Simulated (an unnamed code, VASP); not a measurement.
Two plane-wave programs on PbSe

Contents of INCAR:

```
SYSTEM = PbSe
  PREC = Accurate
  ENCUT = 500
  EDIFF = 1E-7
  ISMEAR = 0
  SIGMA = 0.01
  LREAL = .FALSE.
  LASPH = .TRUE.
  NELM = 120
  ALGO = Normal
  ISIF = 3
  LWAVE = .FALSE.
  LCHARG = .FALSE.
  IBRION = 2
  NSW = 100
  EDIFFG = -0.002
  GGA_COMPAT = .FALSE.
  NELMIN = 4
```

Contents of KPOINTS:

```
regular mesh
0
G
  10 10 10
  0 0 0
```

The input POSCAR:

```
PbSe
1.0
    0.0000000000      3.0606500000      3.0606500000
    3.0606500000      0.0000000000      3.0606500000
    3.0606500000      3.0606500000      0.0000000000
Pb Se
1 1
Direct
    0.0000000000      0.0000000000      0.0000000000
    0.5000000000      0.5000000000      0.5000000000
```

Input for the unnamed code:

```yaml
crystal:
  lattice:
    - [0.0, 3.06065, 3.06065]
    - [3.06065, 0.0, 3.06065]
    - [3.06065, 3.06065, 0.0]
  atoms:
    - { symbol: Pb, position: [0.0, 0.0, 0.0] }
    - { symbol: Se, position: [0.5, 0.5, 0.5] }
basis:
  ecutwfc: 420
kpoints:
  mp_grid: { grid: [10, 10, 10] }
hamiltonian:
  xc: lda
  pseudopotentials: { kind: paw, paw: { folder: soft_1 } }
scf:
  occupations: { method: gaussian, width: 0.01 }
output:
  forces: true
  stress: true
  eigenvalues: true
relax:
  adjacent_minimum: "off"
  f_tol: 0.002
  max_steps: 80
  cell: { stress_tol: 0.02 }
```

Alike in both runs: task relaxation of cell and atoms; functional LDA; k mesh 10 × 10 × 10; occupations gaussian, width 0.01 eV; no spin polarisation.

|  | VASP | unnamed code |
| --- | --- | --- |
| version | VASP 6.6.1 | unnamed code |
| potentials or method | VASP PAW LDA potentials, release 64 (Pb_d, Se), cutoff 500 eV | scalar-relativistic, plane waves, PAW |
| valence electrons in the cell | 20 | 30 |

|  | VASP | unnamed code | unnamed code less VASP |
| --- | --- | --- | --- |
| gap on the k mesh at the Fermi level, each at its own relaxed structure (eV) | 0.03 | 0.06 | +0.022 |
| relaxed volume (Å³/atom) | 27.63 | 27.57 | -0.064 |
| relaxed cell length with the largest relative difference (Å) | 4.276 | 4.272 | -0.0033 |

LDA's correlation is that of Perdew and Zunger in VASP and of Perdew and Wang (1992) in the unnamed code. VASP's potentials hold 20 valence electrons a cell and the unnamed code's 30, so a difference there can come from the potentials and not from the codes.

Spin-orbit coupling is off throughout.

Time and hardware:

- unnamed code: 8.9 s of wall time on 2 threads of an Intel Xeon Platinum 8259CL (Skylake/Cascade Lake), started by `dft run input.yaml --threads 2 --pin off --max-ram 5120MiB --backend cpu --events-out ev --progress --plain --runs-dir out`.

Each time is that of a single run on a shared host, so it is rough. The unnamed code's time covers its whole relaxation, of 5 steps. The unnamed code was a development build.
